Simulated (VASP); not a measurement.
Crystal: WS2.

```
CELL_PARAMETERS angstrom
3.16994 0.00000 0.00000
-1.58497 2.74525 0.00000
0.00000 0.00000 12.49112
ATOMIC_POSITIONS crystal
W 0.33333 0.66667 0.25000
W 0.66667 0.33333 0.75000
S 0.33333 0.66667 0.62489
S 0.66667 0.33333 0.12489
S 0.33333 0.66667 0.87511
S 0.66667 0.33333 0.37511
```

Base run:

```yaml
Program: VASP 6.6.1
Functional: r2SCAN0
Potentials_or_basis: VASP PAW PBE potentials, release 64 (W_sv, S)
Cutoff: 520 eV
k_mesh: 6 × 6 × 2
Occupations: gaussian, width 0.01 eV
Spin: no spin polarisation
```

Its results: band gap on the k mesh 2.36 eV (least direct gap 3.01 eV); pressure -2.6 GPa; largest force 0.441 eV/Å.

Problem. The run is repeated on the same cell with these changes: functional from r2SCAN0 to PBE0; further incar settings from ALGO = Normal; EDIFF = 1e-06; NBANDS = 35 to ALGO = Normal; EDIFF = 1e-07; NBANDS = 35. What comes out?

Solution. Band gap on the k mesh 2.28 eV (least direct gap 2.95 eV); pressure -1.7 GPa; largest force 0.324 eV/Å.

Caveats: the PAW data sets were made with another functional, which shifts forces and pressure a little; spin-orbit coupling is left out, which moves the levels of the heavy elements; this functional lacks dispersion, which binds layers or chains, so the pressure and a relaxed spacing across them are unreliable (at least some runs).

A k mesh can miss the band edges.

Wall times with 6 atoms in the input: r2SCAN0 single point, 10 min; PBE0 single point, 13 min. They ran on 4 MPI ranks of Intel Xeon 6975P-C (Granite Rapids). Launch command: `mpirun -np 4 vasp_std > vasp.out`. The times give a sense of scale, and aren't a controlled comparison. The hosts were shared, so the times are rough.
